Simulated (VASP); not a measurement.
# LiMg (P1) in VASP: notebook

LiMg is run at these levels: LDA; tasks: single point.

Program: VASP 6.6.1. These are calculated values, not measurements. Logs are shortened: lines on timing, memory, paths and dates and some standing lists are left out, and cuts for length are marked.

### Step 1. The cell of the first run

The typed cell holds 2 atoms: a = 5.385 Å, b = 5.385 Å, c = 5.385 Å, α = 33.36°, β = 33.36°, γ = 33.36°.

### Step 2. Single point, LDA (all Li atoms moved +0.225 Å, as atom 1 along Cartesian [1 -1 0])

Contents of INCAR:

```
SYSTEM = LiMg
PREC     = Accurate       ! precision mode
ENCUT    = 520            ! plane-wave cutoff, eV
EDIFF    = 1E-6           ! SCF threshold, eV
ISMEAR   = 0              ! smearing method
SIGMA    = 0.15           ! smearing width, eV
LREAL    = .FALSE.        ! projectors in reciprocal space
LASPH    = .TRUE.         ! aspherical terms in the spheres
NELM     = 100            ! most SCF steps
ALGO     = Normal         ! electronic algorithm
ISIF     = 2              ! what is computed and relaxed
LWAVE    = .FALSE.        ! write WAVECAR
LCHARG   = .FALSE.        ! write CHGCAR
GGA      = CA             ! functional
NBANDS   = 10             ! bands
```

Contents of KPOINTS:

```
regular mesh
0
G
  18 18 18
  0 0 0
```

Contents of POSCAR:

```
LiMg
1.0
    1.5457510101      0.8924397618      5.0810520986
   -1.5457510101      0.8924397618      5.0810520986
    0.0000000000     -1.7848795236      5.0810520986
Li Mg
1 1
Direct
    0.0217509676     -0.0811757164      0.0594247487
    0.5000000000      0.5000000000      0.5000000000
```

Potentials or basis: VASP PAW LDA potentials, release 64 (Li_sv, Mg).

On the command line:

```
> cat potpaw_LDA.64/Li_sv/POTCAR potpaw_LDA.64/Mg/POTCAR > POTCAR
> mpirun -np 1 vasp_std > vasp.out
```

OUTCAR:

```text
SYSTEM = LiMg
   PREC = Accurate
   ENCUT = 520
   EDIFF = 1E-6
   ISMEAR = 0
   LREAL = .FALSE.
   LASPH = .TRUE.
   NELM = 100
   ISIF = 2
   GGA = CA

 ion  position               nearest neighbor table
   1  0.022  0.919  0.059-   2 2.99   2 3.02   2 3.08
   2  0.500  0.500  0.500-   1 2.99   1 3.02   1 3.08

  LATTYP: Found a trigonal (rhomboedric) cell.
 ALAT       =     5.3854326978
 COS(alpha) =     0.8352338978

  Lattice vectors:

 A1 = (   1.5457510101,   0.8924397618,   5.0810520986)
 A2 = (  -1.5457510101,   0.8924397618,   5.0810520986)
 A3 = (   0.0000000000,  -1.7848795236,   5.0810520986)

Analysis of symmetry for initial positions (statically):
=====================================================================
 Subroutine PRICEL returns:
 Original cell was already a primitive cell.

 Routine SETGRP: Setting up the symmetry group for a
 trigonal (rhombohedral) supercell.

 Subroutine GETGRP returns: Found  1 space group operations
 (whereof  1 operations were pure point group operations)
 out of a pool of 12 trial point group operations.

The static configuration has the point symmetry C_1 .

Analysis of symmetry for dynamics (positions and initial velocities):
=====================================================================
 Subroutine PRICEL returns:
 Original cell was already a primitive cell.

 Routine SETGRP: Setting up the symmetry group for a
 trigonal (rhombohedral) supercell.

 Subroutine GETGRP returns: Found  1 space group operations
 (whereof  1 operations were pure point group operations)
 out of a pool of 12 trial point group operations.

The dynamic configuration has the point symmetry C_1 .

 Subroutine INISYM returns: Found  1 space group operations
 (whereof  1 operations are pure point group operations),
 and found     1 'primitive' translations

----------------------------------------------------------------------------------------

                                     Primitive cell

  volume of cell :      42.0556

  direct lattice vectors                    reciprocal lattice vectors
     1.545751010  0.892439762  5.081052099     0.323467361  0.186753968  0.065603211
    -1.545751010  0.892439762  5.081052099    -0.323467361  0.186753968  0.065603211
     0.000000000 -1.784879524  5.081052099     0.000000000 -0.373507936  0.065603211

  length of vectors
     5.385432698  5.385432698  5.385432698     0.379225473  0.379225473  0.379225473

  position of ions in fractional coordinates (direct lattice)
     0.021750968  0.918824284  0.059424749
     0.500000000  0.500000000  0.500000000

  ion indices of the primitive-cell ions
   primitive index   ion index
                 1           1
                 2           2

----------------------------------------------------------------------------------------

 KPOINTS: regular mesh

Automatic generation of k-mesh.
 Grid dimensions read from file:
 generate k-points for:   18   18   18

 Generating k-lattice:

  Cartesian coordinates                     Fractional coordinates (reciprocal lattice)
     0.017970409  0.010375220  0.003644623     0.055555556  0.000000000 -0.000000000
    -0.017970409  0.010375220  0.003644623     0.000000000  0.055555556 -0.000000000
     0.000000000 -0.020750441  0.003644623    -0.000000000 -0.000000000  0.055555556

  Length of vectors
     0.021068082  0.021068082  0.021068082

  Shift w.r.t. Gamma in fractional coordinates (k-lattice)
     0.000000000  0.000000000  0.000000000

 Subroutine IBZKPT returns following result:
 ===========================================

 Found   2920 irreducible k-points:

 Following reciprocal coordinates:
            Coordinates               Weight
  0.000000  0.000000  0.000000      1.000000
  0.055556 -0.000000 -0.000000      2.000000
 -0.000000  0.055556 -0.000000      2.000000
  0.000000  0.000000  0.055556      2.000000
  0.111111 -0.000000 -0.000000      2.000000
 -0.000000  0.111111 -0.000000      2.000000
[... 16 lines left out ...]
  0.444444  0.000000 -0.000000      2.000000
  0.000000  0.444444 -0.000000      2.000000
 [... further k-points ...]
   k-points           NKPTS =   2920   k-points in BZ     NKDIM =   2920   number of bands    NBANDS=     10
   number of dos      NEDOS =    301   number of ions     NIONS =      2
   total plane-waves  NPLWV =  64000
   dimension x,y,z NGX =    40 NGY =   40 NGZ =   40
   dimension x,y,z NGXF=    80 NGYF=   80 NGZF=   80
   ions per type =               1   1
   NGX,Y,Z   is equivalent  to a cutoff of  12.35, 12.35, 12.35 a.u.
   NGXF,Y,Z  is equivalent  to a cutoff of  24.70, 24.70, 24.70 a.u.
 SYSTEM =  LiMg
   PREC   = accura    normal or accurate (medium, high low for compatibility)
   ISTART =      0    job   : 0-new  1-cont  2-samecut
   ICHARG =      2    charge: 1-file 2-atom 10-const
   ISPIN  =      1    spin polarized calculation?
   LNONCOLLINEAR =      F non collinear calculations
   LSORBIT =      F    spin-orbit coupling
   LASPH  =      T    aspherical Exc in radial PAW
   ENCUT  =  520.0 eV  38.22 Ry    6.18 a.u.  10.01 10.01 10.01*2*pi/ulx,y,z
   NELM   =    100;   NELMIN=  2; NELMDL= -5     # of ELM steps
   EDIFF  = 0.1E-05   stopping-criterion for ELM
   LREAL  =      F    real-space projection
   EDIFFG = 0.1E-04   stopping-criterion for IOM
   NSW    =      0    number of steps for IOM
   IBRION =     -1    ionic relax: 0-MD 1-quasi-New 2-CG
   NFREE  =      0    steps in history (QN), initial steepest desc. (CG)
   ISIF   =      2    stress and relaxation
   ISYM   =      2    0-nonsym 1-usesym 2-fastsym
   POTIM  = 0.5000    time-step for ionic-motion
   TEBEG  =    0.0;   TEEND  =   0.0 temperature during run
   PSTRESS=    0.0 pullay stress
   NELECT =       5.0000    total number of electrons
   NUPDOWN=      -1.0000    fix difference up-down
   EMIN   =  10.00;   EMAX   =-10.00  energy-range for DOS
   EFERMI =   0.00;   METHOD = LEGACY
   ISMEAR =     0;   SIGMA  =   0.15  broadening in eV -4-tet -1-fermi 0-gaus
   EFERMI_NEDOS =   21; number of points for ismear=-14 and -15
   IALGO  =     38    algorithm
   IMIX   =      4    mixing-type and parameters
     AMIX     =   0.40;   BMIX     =  1.00
     AMIX_MAG =   1.60;   BMIX_MAG =  1.00
  volume/ion in A,a.u.               =      21.03       141.90
  Fermi-wavevector in a.u.,A,eV,Ry     =   0.804990  1.521210  8.816692  0.648009
  Thomas-Fermi vector in A             =   1.913150
   LORBIT       =      0    0 simple, 1 ext, 2 COOP (PROOUT), +10 PAW based schemes
   GGA     = CA    functional components
   LHFCALC =     F    Hartree Fock is set to
   AEXX    =    0.0000 exact exchange contribution
   IVDW    =     0    specifies the selected vdW correction
   LEPSILON=     F    determine dielectric tensor
   LRPA    =     F    only Hartree local field effects (RPA)
 non-spin polarized calculation
 Gauss-broadening in eV      SIGMA  =   0.15
  energy-cutoff  :      520.00
  volume of cell :       42.06
 maximum number of plane-waves:      1160
   NGX = 19   NGY = 19   NGZ = 19

 number of electron       5.0000003 magnetization

 Free energy of the ion-electron system (eV)
  ---------------------------------------------------
  ext. energy  EPLUGINS =         0.00000000
  ---------------------------------------------------
  free energy    TOTEN  =        -3.92935473 eV

  energy without entropy =       -3.91978494  energy(sigma->0) =       -3.92456984

 E-fermi :   1.6240     XC(G=0):  -8.0541

 val. band max:        1.6234888917   @ k =   0.0556  -0.3333   0.3889
 cond. band min:       1.6240226479   @ k =   0.4444   0.2778  -0.2222
 fundamental gap:      0.0005337562
 Fermi energy:         1.6239553533

 k-point     1 :       0.0000    0.0000    0.0000
  band No.  band energies     occupation
      1     -43.8982      2.00000
      2      -4.1187      2.00000
      3       0.7140      2.00000
      4       2.7021      0.00000
      5      13.9351      0.00000
      6      13.9470      0.00000
      7      14.5801      0.00000
      8      14.6314      0.00000
      9      15.7858      0.00000
     10      16.3595      0.00000

 k-point     2 :       0.0556   -0.0000   -0.0000
  band No.  band energies     occupation
      1     -43.8979      2.00000
      2      -4.0564      2.00000
      3       0.7605      2.00000
      4       2.7593      0.00000
      5      13.0364      0.00000
      6      13.5587      0.00000
      7      14.0933      0.00000
      8      14.6052      0.00000
      9      15.6251      0.00000
     10      15.9549      0.00000

 k-point     3 :      -0.0000    0.0556   -0.0000
  band No.  band energies     occupation
      1     -43.8979      2.00000
      2      -4.0564      2.00000
      3       0.7603      2.00000
      4       2.7598      0.00000
      5      13.0375      0.00000
      6      13.5261      0.00000
      7      14.1296      0.00000
      8      14.6033      0.00000
      9      15.5928      0.00000
     10      15.9697      0.00000

 k-point     4 :       0.0000    0.0000    0.0556
  band No.  band energies     occupation
      1     -43.8979      2.00000
      2      -4.0564      2.00000
      3       0.7604      2.00000
      4       2.7595      0.00000
      5      13.0366      0.00000
      6      13.5423      0.00000
      7      14.1128      0.00000
      8      14.6027      0.00000
      9      15.6091      0.00000
     10      15.9632      0.00000
[... 222 lines left out ...]
 k-point    22 :      -0.0000   -0.0000    0.3889
  band No.  band energies     occupation
      1     -43.8877      2.00000
      2      -1.1183      2.00000
      3       2.6099      0.00000
      4       3.3737      0.00000
      5       6.0720      0.00000
      6       7.0761      0.00000
      7      10.7439      0.00000
      8      11.1584      0.00000
      9      11.3249      0.00000
     10      12.3351      0.00000

 k-point    23 :       0.4444    0.0000   -0.0000
  band No.  band energies     occupation
      1     -43.8867      2.00000
      2      -0.2308      2.00000
      3       1.8173      0.06837
      4       3.6972      0.00000
      5       5.7088      0.00000
      6       7.1587      0.00000
      7      10.0092      0.00000
      8      10.6820      0.00000
      9      11.1017      0.00000
     10      12.0819      0.00000

 k-point    24 :       0.0000    0.4444   -0.0000
  band No.  band energies     occupation
      1     -43.8867      2.00000
      2      -0.2315      2.00000
      3       1.8351      0.04651
      4       3.6707      0.00000
      5       5.7239      0.00000
      6       7.1501      0.00000
      7      10.0079      0.00000
      8      10.6244      0.00000
      9      11.1096      0.00000
     10      12.0938      0.00000

 [... further k-points ...]

------------------------ aborting loop because EDIFF is reached ----------------------------------------

  FORCE on cell =-STRESS in cart. coord.  units (eV):
  Direction    XX          YY          ZZ          XY          YZ          ZX
  --------------------------------------------------------------------------------------
  -------------------------------------------------------------------------------------
  Total       -0.3851820     -0.3856397     -0.4611404      0.0183701      0.0003966      0.0562811
  in kB      -14.6741572    -14.6915958    -17.5679240      0.6998401      0.0151085      2.1441247
  external PRESSURE =     -15.6445590 kB  Pullay stress =       0.0000000 kB

 VOLUME and BASIS-vectors are now :
 -----------------------------------------------------------------------------
  energy-cutoff  :      520.00
  volume of cell :       42.06
      direct lattice vectors                 reciprocal lattice vectors
     1.545751010  0.892439762  5.081052099     0.323467361  0.186753968  0.065603211
    -1.545751010  0.892439762  5.081052099    -0.323467361  0.186753968  0.065603211
     0.000000000 -1.784879524  5.081052099     0.000000000 -0.373507936  0.065603211

 POSITION                                       TOTAL-FORCE (eV/Angst)
 -----------------------------------------------------------------------------------
     -1.38665      0.73334      5.08105        -0.063362      0.063343     -0.002759
      0.00000      0.00000      7.62158         0.063362     -0.063343      0.002759
 -----------------------------------------------------------------------------------
    total drift:                               -0.000232      0.000235     -0.000050

  FREE ENERGIE OF THE ION-ELECTRON SYSTEM (eV)
  ---------------------------------------------------
  free  energy   TOTEN  =        -3.9293547307 eV

  energy  without entropy=       -3.9197849424  energy(sigma->0) =       -3.92456984
```

Run time: 11 min. Hardware: 1 thread of Intel Xeon 6975P-C (Granite Rapids), shared host; peak memory 1.3 GiB.

Results:

```yaml
Free_energy: -3.9294 eV
Largest_force: 0.090 eV/Å
```

Forces on the atoms (eV/Å):
```
Li  -0.063  0.063 -0.003
Mg   0.063 -0.063  0.003
```

Levels at points of the mesh, in eV from the Fermi level:
| k point | band 1 | band 2 | band 3 | band 4 | band 5 | band 6 |
| --- | --- | --- | --- | --- | --- | --- |
| (0.00, 0.00, 0.00) | -45.52 | -5.74 | -0.91 | 1.08 | 12.31 | 12.32 |
| (0.50, 0.00, 0.00) | -45.51 | -1.00 | -0.71 | 2.43 | 3.65 | 5.89 |
| (0.00, 0.50, 0.00) | -45.51 | -1.03 | -0.67 | 2.39 | 3.69 | 5.89 |
| (0.00, 0.00, 0.50) | -45.51 | -1.02 | -0.69 | 2.41 | 3.67 | 5.89 |
| (0.50, 0.50, 0.00) | -45.51 | -0.97 | 0.14 | 0.81 | 3.10 | 7.67 |
| (0.50, 0.00, 0.50) | -45.51 | -0.96 | 0.12 | 0.82 | 3.09 | 7.66 |
| (0.00, 0.50, 0.50) | -45.51 | -0.97 | 0.15 | 0.79 | 3.12 | 7.70 |
| (0.50, 0.50, 0.50) | -45.52 | -5.30 | -2.96 | 5.67 | 7.33 | 11.67 |

Caveat: the cell differs from its parent crystal (all Li atoms moved +0.225 Å, as atom 1 along Cartesian [1 -1 0]); the cutoff is under 1.25 times the usual one of these potentials, so pressure, stress and relaxed cells hold a basis-set (Pulay) error.

### Step 3. Single point, LDA (all Li atoms moved -0.300 Å, as atom 1 along Cartesian [1 -1 0])

Contents of INCAR:

```
PREC = Accurate ; ENCUT = 520
EDIFF = 1E-6 ; ISMEAR = 0
SIGMA = 0.15 ; LREAL = False
LASPH = True ; NELM = 100
ALGO = Normal ; ISIF = 2
LWAVE = False ; LCHARG = False
GGA = CA ; NBANDS = 10
```

Contents of KPOINTS:

```
regular mesh
0
Gamma
  18 18 18
```

POSCAR, as its differences from that of step 2:

```diff
@@ -8,3 +8,3 @@
 Direct
-    0.0217509676     -0.0811757164      0.0594247487
+   -0.0290012902      0.1082342885     -0.0792329983
     0.5000000000      0.5000000000      0.5000000000
```

Potentials or basis: VASP PAW LDA potentials, release 64 (Li_sv, Mg).

On the command line:

```
> cat potpaw_LDA.64/Li_sv/POTCAR potpaw_LDA.64/Mg/POTCAR > POTCAR
> mpirun -np 1 vasp_std > vasp.out
```

Run time: 23 min. Hardware: 1 thread of Intel Xeon Platinum 8375C at 2.90GHz (Ice Lake), shared host; peak memory 1.3 GiB.

The run converged. Its results:

```yaml
Free_energy: -3.9216 eV
Largest_force: 0.117 eV/Å
```

Forces in eV/Å, atoms in the order of the input:
```
Li   0.082 -0.082  0.006
Mg  -0.082  0.082 -0.006
```

Levels at points of the mesh, in eV from the Fermi level:
| k point | band 1 | band 2 | band 3 | band 4 | band 5 | band 6 | band 7 |
| --- | --- | --- | --- | --- | --- | --- | --- |
| (0.00, 0.00, 0.00) | -45.53 | -5.74 | -0.91 | 1.08 | 12.28 | 12.30 | 12.95 |
| (0.50, 0.00, 0.00) | -45.52 | -1.01 | -0.71 | 2.42 | 3.66 | 5.88 | 7.82 |
| (0.00, 0.50, 0.00) | -45.52 | -1.06 | -0.64 | 2.35 | 3.71 | 5.87 | 7.79 |
| (0.00, 0.00, 0.50) | -45.52 | -1.03 | -0.67 | 2.39 | 3.69 | 5.87 | 7.80 |
| (0.50, 0.50, 0.00) | -45.52 | -0.96 | 0.12 | 0.82 | 3.09 | 7.62 | 7.89 |
| (0.50, 0.00, 0.50) | -45.52 | -0.96 | 0.09 | 0.84 | 3.07 | 7.62 | 7.88 |
| (0.00, 0.50, 0.50) | -45.52 | -0.97 | 0.15 | 0.79 | 3.11 | 7.67 | 7.82 |
| (0.50, 0.50, 0.50) | -45.53 | -5.30 | -2.96 | 5.66 | 7.33 | 11.68 | 11.78 |

Caveat: the cell differs from its parent crystal (all Li atoms moved -0.300 Å, as atom 1 along Cartesian [1 -1 0]); the cutoff is under 1.25 times the usual one of these potentials, so pressure, stress and relaxed cells hold a basis-set (Pulay) error.
